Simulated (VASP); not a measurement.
# AlCo (P4/mmm) in VASP: further runs

The runs below take AlCo through single point, with PBEsol.

Program: VASP 6.6.1. These are calculated values, not measurements. Logs are shortened: lines on timing, memory, paths and dates and some standing lists are left out, and cuts for length are marked.

## (1) The cell of the first run

Symmetry: P4/mmm, No. 123, tetragonal system. The conventional cell has a = 2.777 Å, b = 2.777 Å, c = 2.904 Å, α = 90.00°, β = 90.00°, γ = 90.00°. Within 3.2 Å of Al (site symmetry 4/mmm) lie 8 Co at 2.44 Å and 6 Al at 2.78 to 2.90 Å. Within 3.2 Å of Co (site symmetry 4/mmm) lie 8 Al at 2.44 Å and 6 Co at 2.78 to 2.90 Å.

## (2) Single point, PBEsol (strain -0.015 along x and y, +0.030 along z)

File INCAR:

```
SYSTEM = AlCo
PREC     = Accurate       ! precision mode
ENCUT    = 520            ! plane-wave cutoff, eV
EDIFF    = 1E-6           ! SCF threshold, eV
ISMEAR   = 0              ! smearing method
SIGMA    = 0.15           ! smearing width, eV
LREAL    = .FALSE.        ! projectors in reciprocal space
LASPH    = .TRUE.         ! aspherical terms in the spheres
NELM     = 60             ! most SCF steps
ALGO     = Fast           ! electronic algorithm
ISIF     = 2              ! what is computed and relaxed
LWAVE    = .FALSE.        ! write WAVECAR
LCHARG   = .FALSE.        ! write CHGCAR
GGA      = PS             ! functional
NBANDS   = 13             ! bands
```

File KPOINTS:

```
Automatic mesh
0
G
  16 16 16
  0 0 0
```

File POSCAR:

```
AlCo
1.0
    2.7771121618      0.0000000000      0.0000000000
    0.0000000000      2.7771121618      0.0000000000
    0.0000000000      0.0000000000      2.9039853063
Al Co
1 1
Direct
    0.0000000000      0.0000000000      0.0000000000
    0.5000000000      0.5000000000      0.5000000000
```

Potentials or basis: VASP PAW PBE potentials, release 64 (Al, Co).

On the command line:

```bash
$ cat potpaw_PBE.64/Al/POTCAR potpaw_PBE.64/Co/POTCAR > POTCAR
$ mpirun -np 1 vasp_std > vasp.out
```

OUTCAR:

```text
SYSTEM = AlCo
   PREC = Accurate
   ENCUT = 520
   EDIFF = 1E-6
   ISMEAR = 0
   LREAL = .FALSE.
   LASPH = .TRUE.
   NELM = 60
   ISIF = 2
   GGA = PS

 ion  position               nearest neighbor table
   1  0.000  0.000  0.000-   2 2.44   2 2.44   2 2.44   2 2.44   2 2.44   2 2.44   2 2.44   2 2.44

   2  0.500  0.500  0.500-   1 2.44   1 2.44   1 2.44   1 2.44   1 2.44   1 2.44   1 2.44   1 2.44

  LATTYP: Found a simple tetragonal cell.
 ALAT       =     2.7771121618
 C/A-ratio  =     1.0456852792

  Lattice vectors:

 A1 = (   2.7771121618,   0.0000000000,   0.0000000000)
 A2 = (   0.0000000000,   2.7771121618,   0.0000000000)
 A3 = (   0.0000000000,   0.0000000000,   2.9039853063)

Analysis of symmetry for initial positions (statically):
=====================================================================
 Subroutine PRICEL returns:
 Original cell was already a primitive cell.

 Routine SETGRP: Setting up the symmetry group for a
 simple tetragonal supercell.

 Subroutine GETGRP returns: Found 16 space group operations
 (whereof 16 operations were pure point group operations)
 out of a pool of 16 trial point group operations.

The static configuration has the point symmetry D_4h.

Analysis of symmetry for dynamics (positions and initial velocities):
=====================================================================
 Subroutine PRICEL returns:
 Original cell was already a primitive cell.

 Routine SETGRP: Setting up the symmetry group for a
 simple tetragonal supercell.

 Subroutine GETGRP returns: Found 16 space group operations
 (whereof 16 operations were pure point group operations)
 out of a pool of 16 trial point group operations.

The dynamic configuration has the point symmetry D_4h.

 Subroutine INISYM returns: Found 16 space group operations
 (whereof 16 operations are pure point group operations),
 and found     1 'primitive' translations

----------------------------------------------------------------------------------------

                                     Primitive cell

  volume of cell :      22.3966

  direct lattice vectors                    reciprocal lattice vectors
     2.777112162  0.000000000  0.000000000     0.360086285  0.000000000  0.000000000
     0.000000000  2.777112162  0.000000000     0.000000000  0.360086285  0.000000000
     0.000000000  0.000000000  2.903985306     0.000000000  0.000000000  0.344354359

  length of vectors
     2.777112162  2.777112162  2.903985306     0.360086285  0.360086285  0.344354359

  position of ions in fractional coordinates (direct lattice)
     0.000000000  0.000000000  0.000000000
     0.500000000  0.500000000  0.500000000

  ion indices of the primitive-cell ions
   primitive index   ion index
                 1           1
                 2           2

----------------------------------------------------------------------------------------

 KPOINTS: Automatic mesh

Automatic generation of k-mesh.
 Grid dimensions read from file:
 generate k-points for:   16   16   16

 Generating k-lattice:

  Cartesian coordinates                     Fractional coordinates (reciprocal lattice)
     0.022505393  0.000000000  0.000000000     0.062500000  0.000000000  0.000000000
     0.000000000  0.022505393  0.000000000     0.000000000  0.062500000  0.000000000
     0.000000000  0.000000000  0.021522147     0.000000000  0.000000000  0.062500000

  Length of vectors
     0.022505393  0.022505393  0.021522147

  Shift w.r.t. Gamma in fractional coordinates (k-lattice)
     0.000000000  0.000000000  0.000000000

 Subroutine IBZKPT returns following result:
 ===========================================

 Found    405 irreducible k-points:

 Following reciprocal coordinates:
            Coordinates               Weight
  0.000000  0.000000  0.000000      1.000000
  0.062500  0.000000  0.000000      4.000000
  0.125000  0.000000  0.000000      4.000000
  0.187500  0.000000  0.000000      4.000000
  0.250000  0.000000  0.000000      4.000000
  0.312500  0.000000  0.000000      4.000000
[... 16 lines left out ...]
  0.437500  0.125000  0.000000      8.000000
  0.500000  0.125000  0.000000      4.000000
 [... further k-points ...]
   k-points           NKPTS =    405   k-points in BZ     NKDIM =    405   number of bands    NBANDS=     13
   number of dos      NEDOS =    301   number of ions     NIONS =      2
   total plane-waves  NPLWV =  13824
   dimension x,y,z NGX =    24 NGY =   24 NGZ =   24
   dimension x,y,z NGXF=    48 NGYF=   48 NGZF=   48
   ions per type =               1   1
   NGX,Y,Z   is equivalent  to a cutoff of  14.37, 14.37, 13.74 a.u.
   NGXF,Y,Z  is equivalent  to a cutoff of  28.73, 28.73, 27.48 a.u.
 SYSTEM =  AlCo
   PREC   = accura    normal or accurate (medium, high low for compatibility)
   ISTART =      0    job   : 0-new  1-cont  2-samecut
   ICHARG =      2    charge: 1-file 2-atom 10-const
   ISPIN  =      1    spin polarized calculation?
   LNONCOLLINEAR =      F non collinear calculations
   LSORBIT =      F    spin-orbit coupling
   LASPH  =      T    aspherical Exc in radial PAW
   ENCUT  =  520.0 eV  38.22 Ry    6.18 a.u.   5.16  5.16  5.40*2*pi/ulx,y,z
   NELM   =     60;   NELMIN=  2; NELMDL= -5     # of ELM steps
   EDIFF  = 0.1E-05   stopping-criterion for ELM
   LREAL  =      F    real-space projection
   EDIFFG = 0.1E-04   stopping-criterion for IOM
   NSW    =      0    number of steps for IOM
   IBRION =     -1    ionic relax: 0-MD 1-quasi-New 2-CG
   NFREE  =      0    steps in history (QN), initial steepest desc. (CG)
   ISIF   =      2    stress and relaxation
   ISYM   =      2    0-nonsym 1-usesym 2-fastsym
   POTIM  = 0.5000    time-step for ionic-motion
   TEBEG  =    0.0;   TEEND  =   0.0 temperature during run
   PSTRESS=    0.0 pullay stress
   NELECT =      12.0000    total number of electrons
   NUPDOWN=      -1.0000    fix difference up-down
   EMIN   =  10.00;   EMAX   =-10.00  energy-range for DOS
   EFERMI =   0.00;   METHOD = LEGACY
   ISMEAR =     0;   SIGMA  =   0.15  broadening in eV -4-tet -1-fermi 0-gaus
   EFERMI_NEDOS =   21; number of points for ismear=-14 and -15
   IALGO  =     68    algorithm
   IMIX   =      4    mixing-type and parameters
     AMIX     =   0.40;   BMIX     =  1.00
     AMIX_MAG =   1.60;   BMIX_MAG =  1.00
  volume/ion in A,a.u.               =      11.20        75.57
  Fermi-wavevector in a.u.,A,eV,Ry     =   1.329663  2.512698 24.055141  1.768003
  Thomas-Fermi vector in A             =   2.458808
   LORBIT       =      0    0 simple, 1 ext, 2 COOP (PROOUT), +10 PAW based schemes
   GGA     = PS    functional components
   LHFCALC =     F    Hartree Fock is set to
   AEXX    =    0.0000 exact exchange contribution
   IVDW    =     0    specifies the selected vdW correction
   LEPSILON=     F    determine dielectric tensor
   LRPA    =     F    only Hartree local field effects (RPA)
 non-spin polarized calculation
 RMM-DIIS sequential band-by-band and
 Gauss-broadening in eV      SIGMA  =   0.15
  energy-cutoff  :      520.00
  volume of cell :       22.40
 maximum number of plane-waves:       627
 NGX is ok and might be reduce to    24
   NGX = 11   NGY = 11   NGZ = 11

 number of electron      12.0000003 magnetization

 Free energy of the ion-electron system (eV)
  ---------------------------------------------------
  ext. energy  EPLUGINS =         0.00000000
  ---------------------------------------------------
  free energy    TOTEN  =       -13.07175848 eV

  energy without entropy =      -13.06135095  energy(sigma->0) =      -13.06655472

 E-fermi :  10.8261     XC(G=0): -12.5466

 val. band max:       10.8256957479   @ k =   0.1250   0.1250   0.5000
 cond. band min:      10.8283137693   @ k =   0.3125   0.1250   0.5000
 fundamental gap:      0.0026180214
 Fermi energy:        10.8260699362

 k-point     1 :       0.0000    0.0000    0.0000
  band No.  band energies     occupation
      1      -0.4015      2.00000
      2       7.7258      2.00000
      3       7.8018      2.00000
      4       9.9976      2.00000
      5       9.9976      2.00000
      6      10.1617      2.00000
      7      15.9465      0.00000
      8      17.5869      0.00000
      9      17.5869      0.00000
     10      19.5569      0.00000
     11      19.9345      0.00000
     12      26.7585      0.00000
     13      32.5873      0.00000

 k-point     2 :       0.0625    0.0000    0.0000
  band No.  band energies     occupation
      1      -0.3234      2.00000
      2       7.7430      2.00000
      3       7.8072      2.00000
      4       9.9446      2.00000
      5      10.0027      2.00000
      6      10.1201      2.00000
      7      16.0637      0.00000
      8      16.7243      0.00000
      9      17.6924      0.00000
     10      19.6022      0.00000
     11      20.6520      0.00000
     12      27.0382      0.00000
     13      31.5666      0.00000

 k-point     3 :       0.1250    0.0000    0.0000
  band No.  band energies     occupation
      1      -0.0901      2.00000
      2       7.7556      2.00000
      3       7.8439      2.00000
      4       9.8009      2.00000
      5      10.0052      2.00000
      6      10.0171      2.00000
      7      15.2871      0.00000
      8      16.4004      0.00000
      9      17.9994      0.00000
     10      19.5862      0.00000
     11      21.7975      0.00000
     12      27.8940      0.00000
     13      29.9760      0.00000
[... 305 lines left out ...]
 k-point    23 :       0.4375    0.1250    0.0000
  band No.  band energies     occupation
      1       3.4474      2.00000
      2       5.3888      2.00000
      3       8.4597      2.00000
      4       8.9823      2.00000
      5       9.1652      2.00000
      6       9.9669      2.00000
      7      11.2803      0.00002
      8      18.3549      0.00000
      9      20.2502      0.00000
     10      20.5827      0.00000
     11      23.0740      0.00000
     12      23.0800      0.00000
     13      26.8236      0.00000

 k-point    24 :       0.5000    0.1250    0.0000
  band No.  band energies     occupation
      1       4.3610      2.00000
      2       4.4508      2.00000
      3       8.4997      2.00000
      4       8.9495      2.00000
      5       9.1350      2.00000
      6       9.9729      2.00000
      7      11.2097      0.00030
      8      18.6305      0.00000
      9      20.0875      0.00000
     10      21.2422      0.00000
     11      22.3244      0.00000
     12      22.9029      0.00000
     13      26.7577      0.00000

 [... further k-points ...]
[... 5 lines left out ...]
  --------------------------------------------------------------------------------------
  -------------------------------------------------------------------------------------
  Total        0.3899060      0.3899060     -0.4666276      0.0000000     -0.0000000      0.0000000
  in kB       27.8926137     27.8926137    -33.3810309      0.0000000     -0.0000000      0.0000000
  external PRESSURE =       7.4680655 kB  Pullay stress =       0.0000000 kB

 VOLUME and BASIS-vectors are now :
 -----------------------------------------------------------------------------
  energy-cutoff  :      520.00
  volume of cell :       22.40
      direct lattice vectors                 reciprocal lattice vectors
     2.777112162  0.000000000  0.000000000     0.360086285  0.000000000  0.000000000
     0.000000000  2.777112162  0.000000000     0.000000000  0.360086285  0.000000000
     0.000000000  0.000000000  2.903985306     0.000000000  0.000000000  0.344354359

 POSITION                                       TOTAL-FORCE (eV/Angst)
 -----------------------------------------------------------------------------------
      0.00000      0.00000      0.00000         0.000000      0.000000      0.000000
      1.38856      1.38856      1.45199         0.000000      0.000000      0.000000
 -----------------------------------------------------------------------------------
    total drift:                                0.000000      0.000000     -0.000000

  FREE ENERGIE OF THE ION-ELECTRON SYSTEM (eV)
  ---------------------------------------------------
  free  energy   TOTEN  =       -13.0717584840 eV

  energy  without entropy=      -13.0613509484  energy(sigma->0) =      -13.06655472
```

Run time: 2.3 min. Hardware: 1 thread of Intel Xeon 8259CL, shared host; peak memory 0.24 GiB.

What came out:

```
Free energy            : -13.0718 eV
Pressure               : 0.7 GPa
Band gap on the k mesh : zero (bands 6 and 7 overlap by 2.58 eV)
```

Stress tensor (GPa, compression positive):
```
 2.79  0.00  0.00
 0.00  2.79  0.00
 0.00  0.00 -3.34
```

Levels at points of the mesh, in eV from the Fermi level:
| k point | band 2 | band 3 | band 4 | band 5 | band 6 | band 7 | band 8 | band 9 | band 10 | band 11 |
| --- | --- | --- | --- | --- | --- | --- | --- | --- | --- | --- |
| (0.00, 0.00, 0.00) | -3.10 | -3.02 | -0.83 | -0.83 | -0.66 | 5.12 | 6.76 | 6.76 | 8.73 | 9.11 |
| (0.50, 0.00, 0.00) | -6.64 | -2.41 | -1.91 | -1.58 | -0.69 | 0.40 | 8.47 | 9.89 | 11.40 | 11.41 |
| (0.50, 0.50, 0.00) | -3.08 | -2.46 | -2.46 | -1.65 | -1.65 | -0.09 | 2.86 | 4.05 | 12.48 | 15.46 |
| (0.00, 0.00, 0.50) | -6.83 | -2.49 | -1.60 | -1.60 | -0.57 | -0.02 | 8.54 | 11.27 | 11.27 | 12.22 |
| (0.50, 0.00, 0.50) | -3.17 | -2.90 | -2.63 | -1.42 | -1.38 | -0.25 | 2.45 | 3.63 | 13.62 | 16.28 |
| (0.50, 0.50, 0.50) | -4.00 | -4.00 | -0.23 | -0.06 | 2.33 | 2.50 | 2.50 | 4.53 | 5.45 | 5.45 |

Caveat: the cell differs from its parent crystal (strain -0.015 along x and y, +0.030 along z); the PAW data sets were made with another functional, which shifts forces and pressure a little; the run has no spin polarisation. Spin polarisation is off, so any magnetic state and its effect on volume and gap are missing.

## (3) Single point, PBEsol (strain +0.015 along x and y, -0.030 along z)

INCAR is that of step 2.

File KPOINTS:

```
regular mesh
0
G
  16 16 16
  0 0 0
```

File POSCAR:

```
AlCo
1.0
    2.8616942581      0.0000000000      0.0000000000
    0.0000000000      2.8616942581      0.0000000000
    0.0000000000      0.0000000000      2.7348211137
Al Co
1 1
Direct
    0.0000000000      0.0000000000      0.0000000000
    0.5000000000      0.5000000000      0.5000000000
```

Potentials or basis: VASP PAW PBE potentials, release 64 (Al, Co).

On the command line:

```bash
$ cat potpaw_PBE.64/Al/POTCAR potpaw_PBE.64/Co/POTCAR > POTCAR
$ mpirun -np 1 vasp_std > vasp.out
```

Wall time 1.7 min (1 thread of Intel Xeon 8259CL, shared host); peak memory 0.24 GiB.

Results (log left out):

```
Free energy            : -13.0660 eV
Pressure               : 1.2 GPa
Band gap on the k mesh : zero (bands 6 and 7 overlap by 2.68 eV)
```

Stress tensor (GPa, compression positive):
```
-1.98  0.00  0.00
 0.00 -1.98  0.00
 0.00  0.00  7.63
```

Levels at points of the mesh, in eV from the Fermi level:
```
           k point  band 4  band 5  band 6  band 7  band 8  band 9
(0.00, 0.00, 0.00)   -0.93   -0.73   -0.73    5.62    5.62    7.34
(0.50, 0.00, 0.00)   -1.85   -1.50   -0.63    0.09    8.45   10.26
(0.50, 0.50, 0.00)   -2.90   -1.33   -1.33   -0.31    2.26    3.45
(0.00, 0.00, 0.50)   -1.82   -1.82   -0.77    0.53    8.52   10.40
(0.50, 0.00, 0.50)   -2.43   -1.61   -1.57   -0.17    2.72    3.89
(0.50, 0.50, 0.50)   -0.26   -0.08    2.36    2.36    2.54    4.51
```

Caveat: the cell differs from its parent crystal (strain +0.015 along x and y, -0.030 along z); the PAW data sets were made with another functional, which shifts forces and pressure a little; the run has no spin polarisation. Spin polarisation is off, so any magnetic state and its effect on volume and gap are missing.

## (4) Single point, PBEsol (strain +0.000 along x and y, +0.015 along z)

File INCAR:

```
PREC = Accurate ; ENCUT = 520
EDIFF = 1E-6 ; ISMEAR = 0
SIGMA = 0.15 ; LREAL = False
LASPH = True ; NELM = 60
ALGO = Fast ; ISIF = 2
LWAVE = False ; LCHARG = False
GGA = PS ; NBANDS = 13
```

File KPOINTS:

```
Automatic mesh
0
Gamma
  16 16 16
```

File POSCAR:

```
AlCo
1.0
    2.8194032100      0.0000000000      0.0000000000
    0.0000000000      2.8194032100      0.0000000000
    0.0000000000      0.0000000000      2.8616942581
Al Co
1 1
Direct
    0.0000000000      0.0000000000      0.0000000000
    0.5000000000      0.5000000000      0.5000000000
```

On the command line:

```bash
$ cat potpaw_PBE.64/Al/POTCAR potpaw_PBE.64/Co/POTCAR > POTCAR
$ mpirun -np 1 vasp_std > vasp.out
```

It took 2.1 min on 1 thread of Intel Xeon 8259CL, shared host; peak memory 0.25 GiB.

It converged, with:

- Free energy: -13.0825 eV
- Pressure: -2.1 GPa
- Band gap on the k mesh: zero (bands 6 and 7 overlap by 2.61 eV)

Stress tensor (GPa, compression positive):
```
-1.37  0.00  0.00
 0.00 -1.37  0.00
 0.00  0.00 -3.59
```

Levels at points of the mesh, in eV from the Fermi level:
```csv
k point,band 4,band 5,band 6,band 7,band 8,band 9
"(0.00, 0.00, 0.00)",-0.83,-0.83,-0.78,5.71,6.25,6.25
"(0.50, 0.00, 0.00)",-1.79,-1.68,-0.71,0.24,8.45,10.38
"(0.50, 0.50, 0.00)",-2.62,-1.56,-1.56,-0.21,2.57,3.72
"(0.00, 0.00, 0.50)",-1.68,-1.68,-0.67,0.10,8.46,10.84
"(0.50, 0.00, 0.50)",-2.67,-1.48,-1.47,-0.26,2.43,3.58
"(0.50, 0.50, 0.50)",-0.23,-0.17,2.35,2.41,2.41,4.33
```

Caveat: the cell differs from its parent crystal (strain +0.000 along x and y, +0.015 along z); the PAW data sets were made with another functional, which shifts forces and pressure a little; the run has no spin polarisation.

(Part 1 of 2 ends here.)
